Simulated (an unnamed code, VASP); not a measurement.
## CaF2: VASP beside the unnamed code

```
Ca F
1.0
     0.00000    2.74909    2.74909
     2.74909    0.00000    2.74909
     2.74909    2.74909    0.00000
Ca F
1 2
Direct
  0.00000 0.00000 0.00000
  0.75000 0.75000 0.75000
  0.25000 0.25000 0.25000
```

Change from the starting cell: volume scaled by 1.02.

Alike in both runs: task single point; functional LDA; k mesh 8 × 8 × 8; occupations fermi-dirac, width 0.05 eV; no spin polarisation.

|  | VASP | unnamed code |
| --- | --- | --- |
| version | VASP 6.6.1 | unnamed code |
| potentials or method | VASP PAW LDA potentials, release 64 (Ca_sv, F), cutoff 600 eV | all-electron LAPW, scalar-relativistic |

VASP gave:

| Item | Value |
| --- | --- |
| gap on the k mesh at the Fermi level (eV) | 6.79 |
| least direct gap on the mesh (eV) | 7.05 |
| pressure (GPa) | -7.5 |

Estimate the unnamed code's values.

gap on the k mesh at the Fermi level (eV): 6.80; least direct gap on the mesh (eV): 7.05; pressure (GPa): -7.8.

LDA's correlation is that of Perdew and Zunger in VASP and of Perdew and Wang (1992) in the unnamed code. The unnamed code ran all-electron here, and VASP with PAW potentials.

Run times:

- unnamed code: 2.8 s of wall time on 2 threads of an AMD EPYC 7R43 (Zen 3), started by `dft run input.yaml --threads 2 --pin off --max-ram 6144MiB --backend cpu --events-out ev --progress --plain --runs-dir out`.

Each run was timed once on a host shared with other jobs, which can slow it. A run may also have computed things that aren't shown. The unnamed code was a development build.
